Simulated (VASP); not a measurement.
Here is a VASP 6.6.1 calculation.

The input INCAR:

```
SYSTEM = HfH3F
PREC = Accurate
ENCUT = 600
EDIFF = 1E-6
ISMEAR = 0
SIGMA = 0.15
LREAL = .FALSE.
LASPH = .TRUE.
NELM = 120
ALGO = Normal
ISIF = 2
LWAVE = .FALSE.
LCHARG = .FALSE.
GGA = PE
NBANDS = 18
GGA_COMPAT = .FALSE.
```

The input KPOINTS:

```
Automatic mesh
0
G
  3 3 3
  0 0 0
```

The input POSCAR:

```
HfH3F
1.0
    3.5088564628      0.0000000000      0.0000000000
    0.0000000000      3.5088564628      0.0000000000
    0.0000000000      0.0000000000      3.5088564628
Hf H F
1 3 1
Direct
    0.5000000000      0.5000000000      0.5000000000
    0.5000000000      0.0000000000      0.0000000000
    0.0000000000      0.5000000000      0.0000000000
    0.0000000000      0.0000000000      0.5000000000
    0.0000000000      0.0000000000      0.0000000000
```

Potentials or basis: VASP PAW PBE potentials, release 64 (Hf_pv, H, F).

Command:

```bash
$ cat potpaw_PBE.64/Hf_pv/POTCAR potpaw_PBE.64/H/POTCAR potpaw_PBE.64/F/POTCAR > POTCAR
$ mpirun -np 1 vasp_std > vasp.out
```

Q: Predict the band gap on the k mesh.

A: 0.52 eV (least direct gap 0.61 eV).

Q: What does it give for the pressure?

A: -0.8 GPa.

Caveat: the k points lie up to 0.60 Å⁻¹ apart; semilocal functionals underestimate gaps, and a narrow one can read as zero; spin-orbit coupling is left out, which moves the levels of the heavy elements; an odd mesh through Γ misses points on the zone boundary, where band edges can lie.

Run time: the PBE single point behind this (5 atoms in its input) took 8.7 s of wall time on one MPI rank of Intel Xeon 8481C. The host was shared with other jobs, which can slow a run.
